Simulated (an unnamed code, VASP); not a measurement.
Te2Mo in VASP and in the unnamed code

```xyz
6
Lattice="3.5569 0.0000 0.0000 -1.7784 3.0803 0.0000 0.0000 0.0000 15.2809" Properties=species:S:1:pos:R:3 pbc="T T T"
Te    0.0000    2.0536    9.6530
Te    1.7784    1.0268    2.0125
Te    1.7784    1.0268    5.6279
Te    0.0000    2.0536   13.2683
Mo    0.0000    2.0536    3.8202
Mo    1.7784    1.0268   11.4606
```

Alike in both runs: functional PBE; k mesh 12 × 12 × 2; occupations gaussian, width 0.02 eV; no spin polarisation.

The unnamed code relaxed the structure, and its values are those at the end. VASP's run is a single point on that final structure, the one shown.

```csv
,VASP,unnamed code
version,VASP 6.6.1,unnamed code
potentials or method,"VASP PAW PBE potentials, release 64 (Te, Mo_sv)","scalar-relativistic, plane waves, PAW"
plane-wave cutoff (eV),520,420
valence electrons in the cell,52,92
```

```tsv
	VASP	unnamed code	unnamed code less VASP
gap on the k mesh at the Fermi level (eV)	1.02	1.01	-0.004
least direct gap on the mesh (eV)	1.03	1.03	+0.001
pressure (GPa)	0.0	0.0	-0.01
rms of the force components (eV/Å)	0.008	0.002	-0.0058
```

VASP's potentials hold 52 valence electrons a cell and the unnamed code's 92, so a difference there can come from the potentials and not from the codes. The unnamed code's warnings: structure snapped to symmetry.

Spin-orbit coupling is off throughout.

Time and hardware:

|  | VASP | unnamed code |
| --- | --- | --- |
| wall time | not given | 231 s |
| run on | 1 core | 1 thread |
| processor | AMD EPYC 7R43 (Zen 3) | Intel Xeon at 2.5 GHz (Skylake/Cascade Lake) |
| launch command | `mpirun -np 1 vasp_std > vasp.out` | `dft run input.yaml --threads 1 --pin off --max-ram 2560MiB --backend cpu --events-out ev --progress --plain --runs-dir out` |

Each run was timed once on a shared host, so it is rough. The unnamed code's time covers its whole relaxation, of 7 steps. The unnamed code was a development build. These times show the scale of the cost.
